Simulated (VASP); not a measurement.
# CoSi2 (fluorite type) (Fm-3m) in VASP: notebook

The runs below take CoSi2 (fluorite type) through single point, with PBEsol.

All numbers are computed with VASP 6.6.1; they aren't measurements. Logs are shortened: lines on timing, memory, paths and dates and some standing lists are left out, and cuts for length are marked.

## (1) The cell of the first run

Symmetry: Fm-3m, No. 225, cubic system. Conventional cell: a = 4.932 Å, b = 4.932 Å, c = 4.932 Å, α = 90.00°, β = 90.00°, γ = 90.00°. Co (site symmetry m-3m) has 8 Si at 2.14 Å within 2.8 Å. Si (site symmetry -43m) has 4 Co at 2.14 Å and 6 Si at 2.47 Å within 2.8 Å.

## (2) Single point, PBEsol (10.00 Å³/atom)

INCAR

```
SYSTEM = CoSi2
ALGO = Normal
EDIFF = 1E-6
ENCUT = 600
GGA = PS
GGA_COMPAT = .FALSE.
ISIF = 2
ISMEAR = -1
LASPH = .TRUE.
LCHARG = .FALSE.
LREAL = .FALSE.
LWAVE = .FALSE.
NBANDS = 16
NELM = 120
PREC = Accurate
SIGMA = 0.1
```

KPOINTS

```
k-points
0
G
  11 11 11
  0 0 0
```

POSCAR

```
CoSi2
1.0
    0.0000000000      2.4658217127      2.4658217127
    2.4658217127      0.0000000000      2.4658217127
    2.4658217127      2.4658217127      0.0000000000
Co Si
1 2
Direct
    0.0000000000      0.0000000000      0.0000000000
    0.2500000000      0.2500000000      0.2500000000
    0.7500000000      0.7500000000      0.7500000000
```

Potentials or basis: VASP PAW PBE potentials, release 64 (Co, Si).

Launch:

```sh
cat potpaw_PBE.64/Co/POTCAR potpaw_PBE.64/Si/POTCAR > POTCAR
mpirun -np 1 vasp_std > vasp.out
```

OUTCAR:

```text
SYSTEM = CoSi2
   EDIFF = 1E-6
   ENCUT = 600
   GGA = PS
   ISIF = 2
   ISMEAR = -1
   LASPH = .TRUE.
   LREAL = .FALSE.
   NELM = 120
   PREC = Accurate

 ion  position               nearest neighbor table
   1  0.000  0.000  0.000-   3 2.14   3 2.14   3 2.14   2 2.14   2 2.14   2 2.14   3 2.14   2 2.14

   2  0.250  0.250  0.250-   1 2.14   1 2.14   1 2.14   1 2.14   3 2.47   3 2.47   3 2.47   3 2.47
                             3 2.47   3 2.47
   3  0.750  0.750  0.750-   1 2.14   1 2.14   1 2.14   1 2.14   2 2.47   2 2.47   2 2.47   2 2.47
                             2 2.47   2 2.47

  LATTYP: Found a face centered cubic cell.
 ALAT       =     4.9316434254

  Lattice vectors:

 A1 = (   0.0000000000,   2.4658217127,   2.4658217127)
 A2 = (   2.4658217127,   0.0000000000,   2.4658217127)
 A3 = (   2.4658217127,   2.4658217127,   0.0000000000)

Analysis of symmetry for initial positions (statically):
=====================================================================
 Subroutine PRICEL returns:
 Original cell was already a primitive cell.

 Routine SETGRP: Setting up the symmetry group for a
 face centered cubic supercell.

 Subroutine GETGRP returns: Found 48 space group operations
 (whereof 48 operations were pure point group operations)
 out of a pool of 48 trial point group operations.

The static configuration has the point symmetry O_h .

Analysis of symmetry for dynamics (positions and initial velocities):
=====================================================================
 Subroutine PRICEL returns:
 Original cell was already a primitive cell.

 Routine SETGRP: Setting up the symmetry group for a
 face centered cubic supercell.

 Subroutine GETGRP returns: Found 48 space group operations
 (whereof 48 operations were pure point group operations)
 out of a pool of 48 trial point group operations.

The dynamic configuration has the point symmetry O_h .

 Subroutine INISYM returns: Found 48 space group operations
 (whereof 48 operations are pure point group operations),
 and found     1 'primitive' translations

----------------------------------------------------------------------------------------

                                     Primitive cell

  volume of cell :      29.9858

  direct lattice vectors                    reciprocal lattice vectors
     0.000000000  2.465821713  2.465821713    -0.202772162  0.202772162  0.202772162
     2.465821713  0.000000000  2.465821713     0.202772162 -0.202772162  0.202772162
     2.465821713  2.465821713  0.000000000     0.202772162  0.202772162 -0.202772162

  length of vectors
     3.487198508  3.487198508  3.487198508     0.351211687  0.351211687  0.351211687

  position of ions in fractional coordinates (direct lattice)
     0.000000000  0.000000000  0.000000000
     0.250000000  0.250000000  0.250000000
     0.750000000  0.750000000  0.750000000

  ion indices of the primitive-cell ions
   primitive index   ion index
                 1           1
                 2           2
                 3           3

----------------------------------------------------------------------------------------

 KPOINTS: k-points

Automatic generation of k-mesh.
 Grid dimensions read from file:
 generate k-points for:   11   11   11

 Generating k-lattice:

  Cartesian coordinates                     Fractional coordinates (reciprocal lattice)
    -0.018433833  0.018433833  0.018433833     0.090909091  0.000000000  0.000000000
     0.018433833 -0.018433833  0.018433833     0.000000000  0.090909091  0.000000000
     0.018433833  0.018433833 -0.018433833     0.000000000  0.000000000  0.090909091

  Length of vectors
     0.031928335  0.031928335  0.031928335

  Shift w.r.t. Gamma in fractional coordinates (k-lattice)
     0.000000000  0.000000000  0.000000000

 Subroutine IBZKPT returns following result:
 ===========================================

 Found     56 irreducible k-points:

 Following reciprocal coordinates:
            Coordinates               Weight
  0.000000  0.000000  0.000000      1.000000
  0.090909  0.000000  0.000000      8.000000
  0.181818  0.000000  0.000000      8.000000
  0.272727  0.000000  0.000000      8.000000
  0.363636  0.000000  0.000000      8.000000
  0.454545  0.000000  0.000000      8.000000
[... 16 lines left out ...]
 -0.272727  0.181818  0.000000     24.000000
 -0.181818  0.181818  0.000000     12.000000
 [... further k-points ...]
   k-points           NKPTS =     56   k-points in BZ     NKDIM =     56   number of bands    NBANDS=     16
   number of dos      NEDOS =    301   number of ions     NIONS =      3
   total plane-waves  NPLWV =  21952
   dimension x,y,z NGX =    28 NGY =   28 NGZ =   28
   dimension x,y,z NGXF=    56 NGYF=   56 NGZF=   56
   ions per type =               1   2
   NGX,Y,Z   is equivalent  to a cutoff of  13.35, 13.35, 13.35 a.u.
   NGXF,Y,Z  is equivalent  to a cutoff of  26.70, 26.70, 26.70 a.u.
 SYSTEM =  CoSi2
   PREC   = accura    normal or accurate (medium, high low for compatibility)
   ISTART =      0    job   : 0-new  1-cont  2-samecut
   ICHARG =      2    charge: 1-file 2-atom 10-const
   ISPIN  =      1    spin polarized calculation?
   LNONCOLLINEAR =      F non collinear calculations
   LSORBIT =      F    spin-orbit coupling
   LASPH  =      T    aspherical Exc in radial PAW
   ENCUT  =  600.0 eV  44.10 Ry    6.64 a.u.   6.96  6.96  6.96*2*pi/ulx,y,z
   NELM   =    120;   NELMIN=  2; NELMDL= -5     # of ELM steps
   EDIFF  = 0.1E-05   stopping-criterion for ELM
   LREAL  =      F    real-space projection
   EDIFFG = 0.1E-04   stopping-criterion for IOM
   NSW    =      0    number of steps for IOM
   IBRION =     -1    ionic relax: 0-MD 1-quasi-New 2-CG
   NFREE  =      0    steps in history (QN), initial steepest desc. (CG)
   ISIF   =      2    stress and relaxation
   ISYM   =      2    0-nonsym 1-usesym 2-fastsym
   POTIM  = 0.5000    time-step for ionic-motion
   TEBEG  =    0.0;   TEEND  =   0.0 temperature during run
   PSTRESS=    0.0 pullay stress
   NELECT =      17.0000    total number of electrons
   NUPDOWN=      -1.0000    fix difference up-down
   EMIN   =  10.00;   EMAX   =-10.00  energy-range for DOS
   EFERMI =   0.00;   METHOD = LEGACY
   ISMEAR =    -1;   SIGMA  =   0.10  broadening in eV -4-tet -1-fermi 0-gaus
   EFERMI_NEDOS =   21; number of points for ismear=-14 and -15
   IALGO  =     38    algorithm
   IMIX   =      4    mixing-type and parameters
     AMIX     =   0.40;   BMIX     =  1.00
     AMIX_MAG =   1.60;   BMIX_MAG =  1.00
  volume/ion in A,a.u.               =      10.00        67.45
  Fermi-wavevector in a.u.,A,eV,Ry     =   1.354938  2.560462 24.978356  1.835857
  Thomas-Fermi vector in A             =   2.482068
   LORBIT       =      0    0 simple, 1 ext, 2 COOP (PROOUT), +10 PAW based schemes
   GGA     = PS    functional components
   LHFCALC =     F    Hartree Fock is set to
   AEXX    =    0.0000 exact exchange contribution
   IVDW    =     0    specifies the selected vdW correction
   LEPSILON=     F    determine dielectric tensor
   LRPA    =     F    only Hartree local field effects (RPA)
 non-spin polarized calculation
  energy-cutoff  :      600.00
  volume of cell :       29.99
 maximum number of plane-waves:      1015
   NGX = 13   NGY = 13   NGZ = 13

 number of electron      16.9999997 magnetization

 Free energy of the ion-electron system (eV)
  ---------------------------------------------------
  ext. energy  EPLUGINS =         0.00000000
  ---------------------------------------------------
  free energy    TOTEN  =       -19.63083745 eV

  energy without entropy =      -19.60711889  energy(sigma->0) =      -19.61897817

 E-fermi :  13.7270     XC(G=0): -13.0311

 val. band max:       13.7120961051   @ k =  -0.2727   0.2727   0.0000
 cond. band min:      13.8298016841   @ k =   0.3636   0.1818   0.0000
 fundamental gap:      0.1177055790
 Fermi energy:        13.7270085718

 k-point     1 :       0.0000    0.0000    0.0000
  band No.  band energies     occupation
      1      -1.4758      2.00000
      2       8.3695      2.00000
      3       8.3695      2.00000
      4       8.3695      2.00000
      5      10.8025      2.00000
      6      10.8025      2.00000
[... 8 lines left out ...]
     15      20.6564      0.00000
     16      20.6564      0.00000

 k-point     2 :       0.0909    0.0000    0.0000
  band No.  band energies     occupation
      1      -1.3243      2.00000
      2       8.1330      2.00000
      3       8.4241      2.00000
      4       8.4241      2.00000
      5      10.7540      2.00000
      6      10.7540      2.00000
[... 8 lines left out ...]
     15      19.9329      0.00000
     16      20.5947      0.00000

 k-point     3 :       0.1818    0.0000    0.0000
  band No.  band energies     occupation
      1      -0.8738      2.00000
      2       7.4464      2.00000
      3       8.5648      2.00000
      4       8.5648      2.00000
      5      10.6640      2.00000
      6      10.6640      2.00000
[... 8 lines left out ...]
     15      20.0738      0.00000
     16      21.8733      0.00000

 k-point     4 :       0.2727    0.0000    0.0000
  band No.  band energies     occupation
      1      -0.1373      2.00000
      2       6.3640      2.00000
      3       8.7209      2.00000
      4       8.7209      2.00000
      5      10.6686      2.00000
      6      10.6686      2.00000
[... 8 lines left out ...]
     15      21.5443      0.00000
     16      23.4246      0.00000

 k-point     5 :       0.3636    0.0000    0.0000
  band No.  band energies     occupation
      1       0.8595      2.00000
      2       5.0058      2.00000
      3       8.8108      2.00000
      4       8.8108      2.00000
      5      10.8800      2.00000
      6      10.8800      2.00000
[... 8 lines left out ...]
     15      23.2285      0.00000
     16      25.0336      0.00000

 k-point     6 :       0.4545    0.0000    0.0000
  band No.  band energies     occupation
      1       2.0517      2.00000
      2       3.5825      2.00000
      3       8.8325      2.00000
      4       8.8325      2.00000
      5      10.8933      2.00000
      6      11.1967      2.00000
[... 8 lines left out ...]
     15      24.8848      0.00000
     16      26.6606      0.00000

 k-point     7 :       0.0909    0.0909    0.0000
  band No.  band energies     occupation
      1      -1.2738      2.00000
      2       8.1651      2.00000
      3       8.3949      2.00000
      4       8.3949      2.00000
      5      10.5921      2.00000
      6      10.8675      2.00000
[... 8 lines left out ...]
     15      20.9548      0.00000
     16      20.9548      0.00000

 k-point     8 :       0.1818    0.0909    0.0000
  band No.  band energies     occupation
      1      -0.9228      2.00000
      2       7.6954      2.00000
      3       8.4672      2.00000
      4       8.5240      2.00000
      5      10.3632      2.00000
      6      10.9005      2.00000
[... 8 lines left out ...]
     15      21.0105      0.00000
     16      21.7632      0.00000

 k-point     9 :       0.2727    0.0909    0.0000
  band No.  band energies     occupation
      1      -0.2813      2.00000
      2       6.7938      2.00000
      3       8.5954      2.00000
      4       8.6920      2.00000
      5      10.2141      2.00000
      6      10.9458      2.00000
[... 8 lines left out ...]
     15      22.3596      0.00000
     16      23.4758      0.00000
[... 172 lines left out ...]
 k-point    19 :       0.3636    0.1818    0.0000
  band No.  band energies     occupation
      1       0.6866      2.00000
      2       6.1607      2.00000
      3       8.4907      2.00000
      4       8.7242      2.00000
      5       9.5438      2.00000
      6      11.2762      2.00000
[... 8 lines left out ...]
     15      24.9780      0.00000
     16      25.8073      0.00000

 k-point    20 :       0.4545    0.1818    0.0000
  band No.  band energies     occupation
      1       1.7472      2.00000
      2       4.8863      2.00000
      3       8.2133      2.00000
      4       8.8709      2.00000
      5       9.6799      2.00000
      6      11.0054      2.00000
[... 8 lines left out ...]
     15      26.0737      0.00000
     16      27.3545      0.00000

 k-point    21 :      -0.4545    0.1818    0.0000
  band No.  band energies     occupation
      1       2.9308      2.00000
      2       3.5807      2.00000
      3       7.9221      2.00000
      4       9.0283      2.00000
      5       9.8249      2.00000
      6      10.9845      2.00000
[... 8 lines left out ...]
     15      24.7708      0.00000
     16      25.9782      0.00000

 k-point    22 :      -0.3636    0.1818    0.0000
  band No.  band energies     occupation
      1       2.1389      2.00000
      2       4.4240      2.00000
      3       7.7272      2.00000
      4       9.2089      2.00000
      5      10.2011      2.00000
      6      10.4255      2.00000
[... 8 lines left out ...]
     15      23.9063      0.00000
     16      24.6106      0.00000

 k-point    23 :      -0.2727    0.1818    0.0000
  band No.  band energies     occupation
      1       1.0102      2.00000
      2       5.6965      2.00000
      3       7.7327      2.00000
      4       9.3310      2.00000
      5       9.9962      2.00000
      6      10.9125      2.00000
[... 8 lines left out ...]
     15      22.7721      0.00000
     16      25.4260      0.00000

 k-point    24 :      -0.1818    0.1818    0.0000
  band No.  band energies     occupation
      1       0.1080      2.00000
      2       6.6090      2.00000
      3       8.0100      2.00000
      4       9.1101      2.00000
      5      10.0537      2.00000
      6      11.0519      2.00000
[... 8 lines left out ...]
     15      22.5077      0.00000
     16      24.7808      0.00000

 [... further k-points ...]
[... 5 lines left out ...]
  --------------------------------------------------------------------------------------
  -------------------------------------------------------------------------------------
  Total       13.3077874     13.3077874     13.3077874      0.0000000      0.0000000      0.0000000
  in kB      711.0521017    711.0521017    711.0521017      0.0000000      0.0000000      0.0000000
  external PRESSURE =     711.0521017 kB  Pullay stress =       0.0000000 kB

 VOLUME and BASIS-vectors are now :
 -----------------------------------------------------------------------------
  energy-cutoff  :      600.00
  volume of cell :       29.99
      direct lattice vectors                 reciprocal lattice vectors
     0.000000000  2.465821713  2.465821713    -0.202772162  0.202772162  0.202772162
     2.465821713  0.000000000  2.465821713     0.202772162 -0.202772162  0.202772162
     2.465821713  2.465821713  0.000000000     0.202772162  0.202772162 -0.202772162

 POSITION                                       TOTAL-FORCE (eV/Angst)
 -----------------------------------------------------------------------------------
      0.00000      0.00000      0.00000         0.000000      0.000000      0.000000
      1.23291      1.23291      1.23291        -0.000000     -0.000000     -0.000000
      3.69873      3.69873      3.69873         0.000000      0.000000      0.000000
 -----------------------------------------------------------------------------------
    total drift:                               -0.000000     -0.000000      0.000000

  FREE ENERGIE OF THE ION-ELECTRON SYSTEM (eV)
  ---------------------------------------------------
  free  energy   TOTEN  =       -19.6308374547 eV

  energy  without entropy=      -19.6071188879  energy(sigma->0) =      -19.61897817
```

It took 50 s on 1 thread of Intel Xeon 8259CL, shared host; peak memory 0.18 GiB.

Results:

```yaml
Free_energy: -19.6308 eV
Pressure: 71.1 GPa
Band_gap_on_the_k_mesh: zero (an odd number of electrons rules out a gap without spin polarisation)
```

Caveat: the cell stands under pressure; the PAW data sets were made with another functional, which shifts forces and pressure a little; the run has no spin polarisation.

(Part 1 of 2 ends here.)
